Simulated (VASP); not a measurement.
# ZnS (R3m) in VASP: a series of runs

The runs below take ZnS through single point, with r2SCAN+U.

All numbers are computed with VASP 6.6.1; they aren't measurements. Logs are shortened: lines on timing, memory, paths and dates and some standing lists are left out, and cuts for length are marked.

### Step 1. The cell of the first run

Symmetry: R3m, No. 160, trigonal system. Conventional cell: a = 3.806 Å, b = 3.806 Å, c = 28.056 Å, α = 90.00°, β = 90.00°, γ = 120.00°. Within 3.1 Å of Zn (site symmetry 3m) lie 4 S at 2.33 to 2.34 Å. Zn (site symmetry 3m) has 4 S at 2.33 Å within 3.1 Å. Zn (site symmetry 3m) has 4 S at 2.33 to 2.34 Å within 3.1 Å. S (site symmetry 3m) has 4 Zn at 2.33 to 2.34 Å within 3.1 Å. S (site symmetry 3m) has 4 Zn at 2.33 to 2.34 Å within 3.1 Å. S (site symmetry 3m) has 4 Zn at 2.33 Å within 3.1 Å.

### Step 2. Single point, r2SCAN+U

File POSCAR:

```
ZnS
1.0
    1.9030712000      1.0987386696      9.3519478333
   -1.9030712000      1.0987386696      9.3519478333
    0.0000000000     -2.1974773392      9.3519478333
Zn S
3 3
Direct
    0.9999711367      0.9999711367      0.9999711367
    0.2222694100      0.2222694100      0.2222694100
    0.4446134433      0.4446134433      0.4446134433
    0.0832671700      0.0832671700      0.0832671700
    0.5278423033      0.5278423033      0.5278423033
    0.3053625400      0.3053625400      0.3053625400
```

File INCAR.step1:

```
SYSTEM = ZnS
  ALGO = Normal
  EDIFF = 1E-5
  ENCUT = 550
  GGA = PE
  GGA_COMPAT = .False.
  ISMEAR = 0
  LASPH = .True.
  LCHARG = .False.
  LDAU = .True.
  LDAUJ = 0 0
  LDAUL = 2 -1
  LDAUTYPE = 2
  LDAUU = 1 0
  LREAL = .False.
  LWAVE = .True.
  NBANDS = 36
  NELM = 200
  PREC = Accurate
  SIGMA = 0.01
```

File INCAR.step2:

```
SYSTEM = ZnS
  ALGO = Normal
  EDIFF = 1E-6
  ENCUT = 550
  GGA_COMPAT = .False.
  ISIF = 2
  ISMEAR = 0
  ISTART = 1
  LASPH = .True.
  LCHARG = .True.
  LDAU = .True.
  LDAUJ = 0 0
  LDAUL = 2 -1
  LDAUPRINT = 1
  LDAUTYPE = 2
  LDAUU = 1 0
  LELF = .True.
  LMIXTAU = .True.
  LREAL = .False.
  LVHAR = .True.
  LWAVE = .False.
  METAGGA = R2SCAN
  NBANDS = 36
  NELM = 200
  PREC = Accurate
  SIGMA = 0.01
```

File KPOINTS:

```
k-points
0
Gamma
  6 6 6
  0 0 0
```

Potentials or basis: VASP PAW PBE potentials, release 64 (Zn, S).

Run with:

```console
$ cat potpaw_PBE.64/Zn/POTCAR potpaw_PBE.64/S/POTCAR > POTCAR
$ cp INCAR.step1 INCAR
$ mpirun -np 1 vasp_std > vasp.out
$ cp INCAR.step2 INCAR
$ mpirun -np 1 vasp_std > vasp.out
```

OUTCAR:

```text
SYSTEM = ZnS
   EDIFF = 1E-6
   ENCUT = 550
   ISIF = 2
   ISMEAR = 0
   ISTART = 1
   LASPH = .True.
   LREAL = .False.
   METAGGA = R2SCAN
   NELM = 200
   PREC = Accurate

 ion  position               nearest neighbor table
   1  1.000  1.000  1.000-   6 2.33   6 2.33   6 2.33   4 2.34
   2  0.222  0.222  0.222-   6 2.33   5 2.33   5 2.33   5 2.33
   3  0.445  0.445  0.445-   4 2.33   4 2.33   4 2.33   5 2.34
   4  0.083  0.083  0.083-   3 2.33   3 2.33   3 2.33   1 2.34
   5  0.528  0.528  0.528-   2 2.33   2 2.33   2 2.33   3 2.34
   6  0.305  0.305  0.305-   2 2.33   1 2.33   1 2.33   1 2.33

  LATTYP: Found a trigonal (rhomboedric) cell.
 ALAT       =     9.6066557622
 COS(alpha) =     0.9215133827

  Lattice vectors:

 A1 = (   1.9030712000,   1.0987386696,   9.3519478333)
 A2 = (  -1.9030712000,   1.0987386696,   9.3519478333)
 A3 = (   0.0000000000,  -2.1974773392,   9.3519478333)

Analysis of symmetry for initial positions (statically):
=====================================================================
 Subroutine PRICEL returns:
 Original cell was already a primitive cell.

 Routine SETGRP: Setting up the symmetry group for a
 trigonal (rhombohedral) supercell.

 Subroutine GETGRP returns: Found  6 space group operations
 (whereof  6 operations were pure point group operations)
 out of a pool of 12 trial point group operations.

The static configuration has the point symmetry C_3v.

Analysis of symmetry for dynamics (positions and initial velocities):
=====================================================================
 Subroutine PRICEL returns:
 Original cell was already a primitive cell.

 Routine SETGRP: Setting up the symmetry group for a
 trigonal (rhombohedral) supercell.

 Subroutine GETGRP returns: Found  6 space group operations
 (whereof  6 operations were pure point group operations)
 out of a pool of 12 trial point group operations.

The dynamic configuration has the point symmetry C_3v.

 Subroutine INISYM returns: Found  6 space group operations
 (whereof  6 operations are pure point group operations),
 and found     1 'primitive' translations

----------------------------------------------------------------------------------------

                                     Primitive cell

  volume of cell :     117.3283

  direct lattice vectors                    reciprocal lattice vectors
     1.903071200  1.098738670  9.351947833     0.262733207  0.151689088  0.035643199
    -1.903071200  1.098738670  9.351947833    -0.262733207  0.151689088  0.035643199
     0.000000000 -2.197477339  9.351947833     0.000000000 -0.303378176  0.035643199

  length of vectors
     9.606655762  9.606655762  9.606655762     0.305464818  0.305464818  0.305464818

  position of ions in fractional coordinates (direct lattice)
     0.999971137  0.999971137  0.999971137
     0.222269410  0.222269410  0.222269410
     0.444613443  0.444613443  0.444613443
     0.083267170  0.083267170  0.083267170
     0.527842303  0.527842303  0.527842303
     0.305362540  0.305362540  0.305362540

  ion indices of the primitive-cell ions
   primitive index   ion index
                 1           1
                 2           2
                 3           3
                 4           4
                 5           5
                 6           6

----------------------------------------------------------------------------------------

 KPOINTS: k-points

Automatic generation of k-mesh.
[... 45 lines left out ...]
  0.500000  0.500000  0.166667      6.000000
 -0.333333  0.500000  0.166667     12.000000
 [... further k-points ...]
   k-points           NKPTS =     32   k-points in BZ     NKDIM =     32   number of bands    NBANDS=     36
   number of dos      NEDOS =    301   number of ions     NIONS =      6
   total plane-waves  NPLWV = 512000
   dimension x,y,z NGX =    80 NGY =   80 NGZ =   80
   dimension x,y,z NGXF=   160 NGYF=  160 NGZF=  160
   ions per type =               3   3
   NGX,Y,Z   is equivalent  to a cutoff of  13.84, 13.84, 13.84 a.u.
   NGXF,Y,Z  is equivalent  to a cutoff of  27.69, 27.69, 27.69 a.u.
 SYSTEM =  ZnS
   PREC   = accura    normal or accurate (medium, high low for compatibility)
   ISTART =      1    job   : 0-new  1-cont  2-samecut
   ICHARG =      0    charge: 1-file 2-atom 10-const
   ISPIN  =      1    spin polarized calculation?
   LNONCOLLINEAR =      F non collinear calculations
   LSORBIT =      F    spin-orbit coupling
   LASPH  =      T    aspherical Exc in radial PAW
   ENCUT  =  550.0 eV  40.42 Ry    6.36 a.u.  18.37 18.37 18.37*2*pi/ulx,y,z
   NELM   =    200;   NELMIN=  2; NELMDL=  0     # of ELM steps
   EDIFF  = 0.1E-05   stopping-criterion for ELM
   LREAL  =      F    real-space projection
   EDIFFG = 0.1E-04   stopping-criterion for IOM
   NSW    =      0    number of steps for IOM
   IBRION =     -1    ionic relax: 0-MD 1-quasi-New 2-CG
   NFREE  =      0    steps in history (QN), initial steepest desc. (CG)
   ISIF   =      2    stress and relaxation
   ISYM   =      2    0-nonsym 1-usesym 2-fastsym
   POTIM  = 0.5000    time-step for ionic-motion
   TEBEG  =    0.0;   TEEND  =   0.0 temperature during run
   PSTRESS=    0.0 pullay stress
   NELECT =      54.0000    total number of electrons
   NUPDOWN=      -1.0000    fix difference up-down
   EMIN   =  10.00;   EMAX   =-10.00  energy-range for DOS
   EFERMI =   0.00;   METHOD = LEGACY
   ISMEAR =     0;   SIGMA  =   0.01  broadening in eV -4-tet -1-fermi 0-gaus
   EFERMI_NEDOS =   21; number of points for ismear=-14 and -15
   IALGO  =     38    algorithm
   IMIX   =      4    mixing-type and parameters
     AMIX     =   0.40;   BMIX     =  1.00
     AMIX_MAG =   1.60;   BMIX_MAG =  1.00
  volume/ion in A,a.u.               =      19.55       131.96
  Fermi-wavevector in a.u.,A,eV,Ry     =   1.263975  2.388566 21.737115  1.597633
  Thomas-Fermi vector in A             =   2.397304
   LORBIT       =      0    0 simple, 1 ext, 2 COOP (PROOUT), +10 PAW based schemes
 LDA+U is selected, type is set to LDAUTYPE =  2
   angular momentum for each species LDAUL =     2   -1
   U (eV)           for each species LDAUU =   1.0  0.0
   J (eV)           for each species LDAUJ =   0.0  0.0
   METAGGA = R2SCAN    functional components
   LHFCALC =     F    Hartree Fock is set to
   AEXX    =    0.0000 exact exchange contribution
   IVDW    =     0    specifies the selected vdW correction
   LEPSILON=     F    determine dielectric tensor
   LRPA    =     F    only Hartree local field effects (RPA)
 non-spin polarized calculation
 Gauss-broadening in eV      SIGMA  =   0.01
  energy-cutoff  :      550.00
  volume of cell :      117.33
 maximum number of plane-waves:      3491
 NGX is ok and might be reduce to    80

atom =   1  type =  1  l = 2

 onsite density matrix

spin component  1
[... 83 lines left out ...]
  o =  0.9790  v =  0.0000 -0.8177 -0.0000  0.0000 -0.5757  0.0000  0.0000  0.0000  0.0000  0.0000      0.0000  0.0000  0.0000  0.0000  0.0000  0.0000  0.0000  0.0000  0.0000  0.0000
  o =  0.9790  v =  0.0000  0.0000  0.0000  0.0000  0.0000  0.0000 -0.8177 -0.0000  0.0000 -0.5757      0.0000  0.0000  0.0000  0.0000  0.0000  0.0000  0.0000  0.0000  0.0000  0.0000
  o =  0.9790  v =  0.0000  0.0000  0.0000  0.0000  0.0000 -0.5757  0.0000 -0.0000 -0.8177  0.0000      0.0000  0.0000  0.0000  0.0000  0.0000  0.0000  0.0000  0.0000  0.0000  0.0000
  o =  0.9790  v = -0.5757  0.0000 -0.0000 -0.8177  0.0000  0.0000  0.0000  0.0000  0.0000  0.0000      0.0000  0.0000  0.0000  0.0000  0.0000  0.0000  0.0000  0.0000  0.0000  0.0000
  o =  0.9898  v =  0.0000  0.0000  0.0000  0.0000  0.0000  0.0000  0.5757 -0.0000  0.0000 -0.8177      0.0000  0.0000  0.0000  0.0000  0.0000  0.0000  0.0000  0.0000  0.0000  0.0000
  o =  0.9898  v =  0.0000  0.5757 -0.0000  0.0000 -0.8177  0.0000  0.0000  0.0000  0.0000  0.0000      0.0000  0.0000  0.0000  0.0000  0.0000  0.0000  0.0000  0.0000  0.0000  0.0000
  o =  0.9898  v = -0.8177  0.0000  0.0000  0.5757  0.0000  0.0000  0.0000  0.0000  0.0000  0.0000      0.0000  0.0000  0.0000  0.0000  0.0000  0.0000  0.0000  0.0000  0.0000  0.0000
  o =  0.9898  v =  0.0000  0.0000  0.0000  0.0000  0.0000 -0.8177  0.0000  0.0000  0.5757  0.0000      0.0000  0.0000  0.0000  0.0000  0.0000  0.0000  0.0000  0.0000  0.0000  0.0000
  o =  0.9900  v =  0.0000 -0.0000 -1.0000  0.0000  0.0000  0.0000  0.0000  0.0000  0.0000  0.0000      0.0000  0.0000  0.0000  0.0000  0.0000  0.0000  0.0000  0.0000  0.0000  0.0000
  o =  0.9900  v =  0.0000  0.0000  0.0000  0.0000  0.0000  0.0000 -0.0000 -1.0000  0.0000  0.0000      0.0000  0.0000  0.0000  0.0000  0.0000  0.0000  0.0000  0.0000  0.0000  0.0000

 number of electron      54.0000000 magnetization

 Free energy of the ion-electron system (eV)
  ---------------------------------------------------
  ext. energy  EPLUGINS =         0.00000000
  ---------------------------------------------------
  free energy    TOTEN  =       -56.36018221 eV

  energy without entropy =      -56.36018221  energy(sigma->0) =      -56.36018221

 E-fermi :   1.9183     XC(G=0): -10.3163

 val. band max:        1.8671902725   @ k =   0.0000   0.0000   0.0000
 cond. band min:       4.7083669571   @ k =   0.0000   0.0000   0.0000
 fundamental gap:      2.8411766846
 Fermi energy:         1.9182794177

 k-point     1 :       0.0000    0.0000    0.0000
  band No.  band energies     occupation
      1     -11.8243      2.00000
      2     -11.1516      2.00000
      3     -11.1412      2.00000
      4      -4.9790      2.00000
      5      -4.9694      2.00000
      6      -4.9694      2.00000
[... 925 lines left out ...]
     35      10.0400      0.00000
     36      11.2431      0.00000

 [... further k-points ...]

------------------------ aborting loop because EDIFF is reached ----------------------------------------

  FORCE on cell =-STRESS in cart. coord.  units (eV):
  Direction    XX          YY          ZZ          XY          YZ          ZX
  --------------------------------------------------------------------------------------
  -------------------------------------------------------------------------------------
  Total       -0.1000532     -0.1000532     -0.1048205      0.0000000      0.0000000     -0.0000000
  in kB       -1.3662766     -1.3662766     -1.4313769      0.0000000      0.0000000     -0.0000000
  external PRESSURE =      -1.3879767 kB  Pullay stress =       0.0000000 kB

 VOLUME and BASIS-vectors are now :
 -----------------------------------------------------------------------------
  energy-cutoff  :      550.00
  volume of cell :      117.33
      direct lattice vectors                 reciprocal lattice vectors
     1.903071200  1.098738670  9.351947833     0.262733207  0.151689088  0.035643199
    -1.903071200  1.098738670  9.351947833    -0.262733207  0.151689088  0.035643199
     0.000000000 -2.197477339  9.351947833     0.000000000 -0.303378176  0.035643199

 POSITION                                       TOTAL-FORCE (eV/Angst)
 -----------------------------------------------------------------------------------
      0.00000      0.00000     28.05503         0.000000     -0.000000      0.010271
      0.00000      0.00000      6.23596         0.000000     -0.000000     -0.005442
      0.00000      0.00000     12.47401         0.000000      0.000000     -0.016506
      0.00000      0.00000      2.33613         0.000000      0.000000      0.000991
      0.00000      0.00000     14.80906         0.000000      0.000000      0.000084
      0.00000      0.00000      8.56720         0.000000     -0.000000      0.010601
 -----------------------------------------------------------------------------------
    total drift:                               -0.000000     -0.000000     -0.001729

  FREE ENERGIE OF THE ION-ELECTRON SYSTEM (eV)
  ---------------------------------------------------
  free  energy   TOTEN  =       -56.3601822136 eV

  energy  without entropy=      -56.3601822136  energy(sigma->0) =      -56.36018221
```

Wall time 75 min (1 thread of AMD EPYC 7R43 (Zen 3), shared host); peak memory 1.1 GiB.

Results:

* Free energy: -56.3602 eV
* Pressure: -0.1 GPa
* Largest force: 0.017 eV/Å
* Band gap on the k mesh: 2.84 eV

Forces in eV/Å, atoms in the order of the input:
```
Zn   0.000  0.000  0.010
Zn   0.000  0.000 -0.005
Zn   0.000  0.000 -0.017
S    0.000  0.000  0.001
S    0.000  0.000  0.000
S    0.000  0.000  0.011
```

Levels at points of the mesh, in eV from the valence-band top:
| k point | band 23 | band 24 | band 25 | band 26 | band 27 | band 28 | band 29 | band 30 | band 31 | band 32 |
| --- | --- | --- | --- | --- | --- | --- | --- | --- | --- | --- |
| (0.00, 0.00, 0.00) | -0.69 | -0.69 | -0.06 | 0.00 | 0.00 | 2.84 | 3.92 | 4.07 | 6.89 | 6.89 |
| (0.50, 0.00, 0.00) | -2.18 | -1.97 | -1.96 | -1.31 | -0.89 | 3.79 | 4.36 | 4.55 | 5.38 | 5.71 |
| (0.50, 0.50, 0.00) | -2.27 | -1.89 | -1.29 | -1.28 | -1.28 | 3.82 | 4.07 | 4.79 | 5.42 | 6.29 |
| (0.50, 0.50, 0.50) | -0.90 | -0.25 | -0.25 | -0.24 | -0.24 | 3.75 | 3.91 | 4.07 | 6.83 | 6.90 |

Eigenvalues of the final occupation matrices:
```csv
site,spin,trace,eigenvalues
site 1 d,1,4.93,0.98 0.98 0.99 0.99 0.99
site 1 d,2,4.93,0.98 0.98 0.99 0.99 0.99
site 2 d,1,4.93,0.98 0.98 0.99 0.99 0.99
site 2 d,2,4.93,0.98 0.98 0.99 0.99 0.99
site 3 d,1,4.93,0.98 0.98 0.99 0.99 0.99
site 3 d,2,4.93,0.98 0.98 0.99 0.99 0.99
```

Caveat: the PAW data sets were made with another functional, which shifts forces and pressure a little.

### Step 3. Single point, r2SCAN+U

POSCAR is that of step 2.

File INCAR.step1:

```
PREC = Accurate ; ENCUT = 550
ISMEAR = 0 ; SIGMA = 0.01
LREAL = False ; LASPH = True
NELM = 200 ; LDAU = True
LDAUTYPE = 2 ; LDAUL = 2 -1
LDAUU = 3 0 ; LDAUJ = 0 0
NBANDS = 36 ; GGA = PE
ALGO = Normal ; EDIFF = 1E-5
LWAVE = True ; LCHARG = False
GGA_COMPAT = False
```

File INCAR.step2:

```
PREC = Accurate ; ENCUT = 550
EDIFF = 1E-6 ; ISMEAR = 0
SIGMA = 0.01 ; LREAL = False
LASPH = True ; NELM = 200
ALGO = Normal ; ISIF = 2
LWAVE = False ; LCHARG = False
LDAU = True ; LDAUTYPE = 2
LDAUL = 2 -1 ; LDAUU = 3 0
LDAUJ = 0 0 ; LDAUPRINT = 1
METAGGA = R2SCAN ; LMIXTAU = True
NBANDS = 36 ; ISTART = 1
GGA_COMPAT = False
```

File KPOINTS:

```
Automatic mesh
0
Gamma
  6 6 6
```

Potentials or basis: VASP PAW PBE potentials, release 64 (Zn, S).

Run with:

```console
$ cat potpaw_PBE.64/Zn/POTCAR potpaw_PBE.64/S/POTCAR > POTCAR
$ cp INCAR.step1 INCAR
$ mpirun -np 1 vasp_std > vasp.out
$ cp INCAR.step2 INCAR
$ mpirun -np 1 vasp_std > vasp.out
```

Run time: 79 min. Hardware: 1 thread of AMD EPYC 7R43 (Zen 3), shared host; peak memory 1.1 GiB.

The run converged. Its results:

| Quantity | Value |
| --- | --- |
| Free energy | -55.9868 eV |
| Pressure | -0.8 GPa |
| Largest force | 0.020 eV/Å |
| Band gap on the k mesh | 2.98 eV |

Forces on the atoms (eV/Å):
```
Zn   0.000  0.000  0.010
Zn   0.000  0.000 -0.011
Zn   0.000  0.000 -0.020
S    0.000  0.000  0.005
S    0.000  0.000  0.003
S    0.000  0.000  0.013
```

Levels at points of the mesh, in eV from the valence-band top:
```tsv
k point	band 23	band 24	band 25	band 26	band 27	band 28	band 29	band 30	band 31	band 32
(0.00, 0.00, 0.00)	-0.66	-0.66	-0.05	0.00	0.00	2.98	4.05	4.21	7.03	7.03
(0.50, 0.00, 0.00)	-2.12	-1.89	-1.88	-1.27	-0.85	3.87	4.46	4.65	5.47	5.77
(0.50, 0.50, 0.00)	-2.18	-1.85	-1.24	-1.23	-1.23	3.91	4.15	4.89	5.50	6.37
(0.50, 0.50, 0.50)	-0.86	-0.24	-0.24	-0.23	-0.23	3.88	4.05	4.20	6.96	7.02
```

Eigenvalues of the final occupation matrices:
```csv
site,spin,trace,eigenvalues
site 1 d,1,4.95,0.98 0.98 0.99 0.99 0.99
site 1 d,2,4.95,0.98 0.98 0.99 0.99 0.99
site 2 d,1,4.95,0.98 0.98 0.99 0.99 0.99
site 2 d,2,4.95,0.98 0.98 0.99 0.99 0.99
site 3 d,1,4.95,0.98 0.98 0.99 0.99 0.99
site 3 d,2,4.95,0.98 0.98 0.99 0.99 0.99
```

Caveat: the PAW data sets were made with another functional, which shifts forces and pressure a little.
